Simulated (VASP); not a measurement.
A run of VASP 6.6.1 is set up as follows.

INCAR

```
SYSTEM = TeO5
  ALGO = Normal
  EDIFF = 1E-6
  ENCUT = 600
  GGA = PE
  GGA_COMPAT = .FALSE.
  ISIF = 2
  ISMEAR = 0
  LASPH = .TRUE.
  LCHARG = .FALSE.
  LREAL = .FALSE.
  LWAVE = .FALSE.
  NBANDS = 27
  NELM = 120
  PREC = Accurate
  SIGMA = 0.2
```

Contents of KPOINTS:

```
k-points
0
G
  4 4 4
  0 0 0
```

Contents of POSCAR:

```
TeO5
1.0
    4.9581569781      0.0000000000      0.0000000000
    0.0000000000      4.9581569781      0.0000000000
    0.0000000000      0.0000000000      4.0138214637
Te O
1 5
Direct
    0.0000000000      0.0000000000      0.5000000000
    0.8647972000      0.5000000000      0.5000000000
    0.1352028000      0.5000000000      0.5000000000
    0.5000000000      0.8647972000      0.5000000000
    0.5000000000      0.1352028000      0.5000000000
    0.0000000000      0.0000000000      0.0000000000
```

Potentials or basis: VASP PAW PBE potentials, release 64 (Te, O).

Run with:

```console
$ cat potpaw_PBE.64/Te/POTCAR potpaw_PBE.64/O/POTCAR > POTCAR
$ mpirun -np 1 vasp_std > vasp.out
```

(1) What does it give for the pressure?

(2) Estimate the band gap on the k mesh.

Results:

(1) 0.4 GPa.

(2) zero (bands 18 and 19 overlap by 0.38 eV).

Caveat: the k points lie up to 0.39 Å⁻¹ apart; spin-orbit coupling is left out, which moves the levels of the heavy elements.

Cost: the PBE single point behind this (6 atoms in its input) needed 1.7 min of wall time on one MPI rank of Intel Xeon 8481C. The host was shared, so the time is rough.
